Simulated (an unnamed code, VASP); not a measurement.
# One calculation of Mg5SiN2, two programs

The input INCAR:

```
PREC     = Accurate       # precision mode
ENCUT    = 600            # plane-wave cutoff, eV
EDIFF    = 1E-6           # SCF threshold, eV
ISMEAR   = 0              # smearing method
SIGMA    = 0.1            # smearing width, eV
LREAL    = F              # projectors in reciprocal space
LASPH    = T              # aspherical terms in the spheres
NELM     = 200            # most SCF steps
ALGO     = Normal         # electronic algorithm
ISIF     = 2              # what is computed and relaxed
LWAVE    = F              # write WAVECAR
LCHARG   = F              # write CHGCAR
ISPIN    = 2              # spin polarisation
MAGMOM   = 0 0 0 0 0 0 1 1 # initial moments
LORBIT   = 11             # projections on sites
GGA      = PE             # functional
NBANDS   = 26             # bands
GGA_COMPAT= F
```

The input KPOINTS:

```
regular mesh
0
Gamma
  6 6 6
```

The input POSCAR:

```
Mg5SiN2
1.0
   -1.9723360015      1.9723360015      8.4475078144
    1.9723360015     -1.9723360015      8.4475078144
    1.9723360015      1.9723360015     -8.4475078144
Mg Si N
5 1 2
Direct
    0.4114389293      0.9114389293      0.5000000000
    0.8706912573      0.3706912573      0.5000000000
    0.0885610707      0.5885610707      0.5000000000
    0.6293087427      0.1293087427      0.5000000000
    0.2500000000      0.7500000000      0.5000000000
    0.0000000000      0.0000000000      0.0000000000
    0.3299928463      0.3299928463      0.0000000000
    0.6700071537      0.6700071537      0.0000000000
```

Input for the unnamed code:

```yaml
crystal:
  lattice:
    - [-1.9723360015, 1.9723360015, 8.4475078144]
    - [1.9723360015, -1.9723360015, 8.4475078144]
    - [1.9723360015, 1.9723360015, -8.4475078144]
  atoms:
    - { symbol: Mg, position: [0.4114389293, 0.9114389293, 0.5] }
    - { symbol: Mg, position: [0.8706912573, 0.3706912573, 0.5] }
    - { symbol: Mg, position: [0.0885610707, 0.5885610707, 0.5] }
    - { symbol: Mg, position: [0.6293087427, 0.1293087427, 0.5] }
    - { symbol: Mg, position: [0.25, 0.75, 0.5] }
    - { symbol: Si, position: [0.0, 0.0, 0.0] }
    - { symbol: "N", position: [0.3299928463, 0.3299928463, 0.0], spin: 1.0 }
    - { symbol: "N", position: [0.6700071537, 0.6700071537, 0.0], spin: 1.0 }
basis:
  ecutwfc: 420
kpoints:
  mp_grid: { grid: [6, 6, 6] }
hamiltonian:
  xc: pbe
scf:
  occupations: { method: gaussian, width: 0.1 }
  lower_state_search: "off"
output:
  forces: true
  stress: true
  eigenvalues: true
  populations: true
magnetization:
  spin_polarized: true
```

Change from the starting cell: built by hand: vacancy-ordered antifluorite, (001) Si-N-N layers (I-4m2, No. 119).

Alike in both runs: task single point; functional PBE; k mesh 6 × 6 × 6; occupations gaussian, width 0.1 eV; collinear spin.

|  | VASP | unnamed code |
| --- | --- | --- |
| version | VASP 6.6.1 | unnamed code |
| potentials or method | VASP PAW PBE potentials, release 64 (Mg, Si, N) | scalar-relativistic, plane waves, PAW |
| plane-wave cutoff (eV) | 600 | 420 |
| valence electrons in the cell | 24 | 64 |

VASP gave:

```
gap on the k mesh at the Fermi level (eV)                     : none
pressure (GPa)                                                : -0.5
traceless stress, the component that is largest in VASP (GPa) : 0.29
rms of the force components (eV/Å)                            : 0.009
net moment per atom (μB)                                      : 0.00
```

Question: Estimate the unnamed code's values.

Answer: gap on the k mesh at the Fermi level (eV): none; pressure (GPa): -0.3; traceless stress, the component that is largest in VASP (GPa): 0.25; rms of the force components (eV/Å): 0.009; net moment per atom (μB): 0.00.

Atom by atom the forces differ by 0.004 eV/Å (rms over components). A gap of «none» marks a metal or a gap that the smearing closes. VASP's potentials hold 24 valence electrons a cell and the unnamed code's 64, so a difference there can come from the potentials and not from the codes. The unnamed code's warnings: seeded moment not kept.

The k mesh is coarse, so the values compare programs but aren't converged.

Cost of the runs:

|  | unnamed code | VASP |
| --- | --- | --- |
| wall time | 47 s | not given |
| run on | 1 thread | 1 core |
| processor | Intel Xeon Platinum 8259CL (Skylake/Cascade Lake) | virtual AMD Turin |
| launch command | `dft run input.yaml --threads 1 --pin off --max-ram 2560MiB --backend cpu --events-out ev --progress --plain --runs-dir out` | `mpirun -np 1 vasp_std > vasp.out` |

Each time is that of a single run on a host shared with other jobs, which can slow it. A time includes anything else that the run computed. The unnamed code was a development build. These times show the scale of the cost.
